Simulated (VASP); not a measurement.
A run of VASP 6.6.1:

File POSCAR:

```
KTaO3
1.0
    3.9081344900      0.0000000000      0.0000000000
    0.0000000000      3.9081344900      0.0000000000
    0.0000000000      0.0000000000      3.9081344900
K Ta O
1 1 3
Direct
    0.5000000000      0.5000000000      0.5000000000
    0.0000000000      0.0000000000      0.0000000000
    0.5000000000      0.0000000000      0.0000000000
    0.0000000000      0.5000000000      0.0000000000
    0.0000000000      0.0000000000      0.5000000000
```

Contents of INCAR.step1:

```
ALGO = Normal
EDIFF = 1E-4
ENCUT = 520
GGA = PE
ISMEAR = -1
LASPH = True
LCHARG = False
LREAL = False
LWAVE = True
NELM = 60
PREC = Accurate
SIGMA = 0.02
```

INCAR.step2

```
ALGO = Normal
EDIFF = 1E-6
EDIFFG = -0.01
ENCUT = 520
IBRION = 2
ISIF = 2
ISMEAR = -1
ISTART = 1
LASPH = True
LCHARG = False
LMIXTAU = True
LREAL = False
LWAVE = False
METAGGA = R2SCAN
NELM = 60
NSW = 50
PREC = Accurate
SIGMA = 0.02
```

File KPOINTS:

```
k-points
0
Gamma
  8 8 8
```

Potentials or basis: VASP PAW PBE potentials, release 64 (K_sv, Ta_pv, O).

The run is started by

```bash
$ cat potpaw_PBE.64/K_sv/POTCAR potpaw_PBE.64/Ta_pv/POTCAR potpaw_PBE.64/O/POTCAR > POTCAR
$ cp INCAR.step1 INCAR
$ mpirun -np 1 vasp_std > vasp.out
$ cp INCAR.step2 INCAR
$ mpirun -np 1 vasp_std > vasp.out
```

Hardware: 1 thread of AMD EPYC 7R13 (shared host).

Question: Estimate the wall time of this run.

Answer: Run time: 7 min on 1 thread of AMD EPYC 7R13, with other jobs on the host, peak memory 0.17 GiB. Counts: k points 35, ion steps 1.
